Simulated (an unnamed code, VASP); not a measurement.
# Two plane-wave programs on Ag

```
CELL_PARAMETERS angstrom
2.86754 0.00000 0.00000
-1.43377 2.48336 0.00000
0.00000 0.00000 4.68848
ATOMIC_POSITIONS crystal
Ag 0.33333 0.66667 0.25000
Ag 0.66667 0.33333 0.75000
```

Alike in both runs: functional PBEsol; k mesh 18 × 18 × 10; occupations gaussian, width 0.1 eV; no spin polarisation.

The unnamed code relaxed the structure, and its values are those at the end. VASP's run is a single point on that final structure, the one shown.

|  | VASP | unnamed code |
| --- | --- | --- |
| version | VASP 6.6.1 | unnamed code |
| potentials or method | VASP PAW PBE potentials, release 64 (Ag) | scalar-relativistic, plane waves, PAW |
| plane-wave cutoff (eV) | 520 | 420 |
| valence electrons in the cell | 22 | 38 |

```csv
,VASP,unnamed code,unnamed code less VASP
gap on the k mesh at the Fermi level (eV),none,none,-
pressure (GPa),-0.3,0.0,+0.29
```

VASP's potentials were made for PBE, not for PBEsol. A gap of «none» marks a metal or a gap that the smearing closes. VASP's potentials hold 22 valence electrons a cell and the unnamed code's 38, so a difference there can come from the potentials and not from the codes.

Run times:

|  | unnamed code | VASP |
| --- | --- | --- |
| wall time | 19 s | not given |
| run on | 1 thread | 1 core |
| processor | Intel Xeon Platinum 8488C (Sapphire Rapids) | virtual AMD Turin |
| launch command | `dft run input.yaml --threads 1 --pin off --max-ram 2560MiB --backend cpu --events-out ev --progress --plain --runs-dir out` | `mpirun -np 1 vasp_std > vasp.out` |

Each run was timed once on a shared host, so it is rough. The unnamed code's time covers its whole relaxation, of 4 steps. The unnamed code was a development build. These times show the scale of the cost.
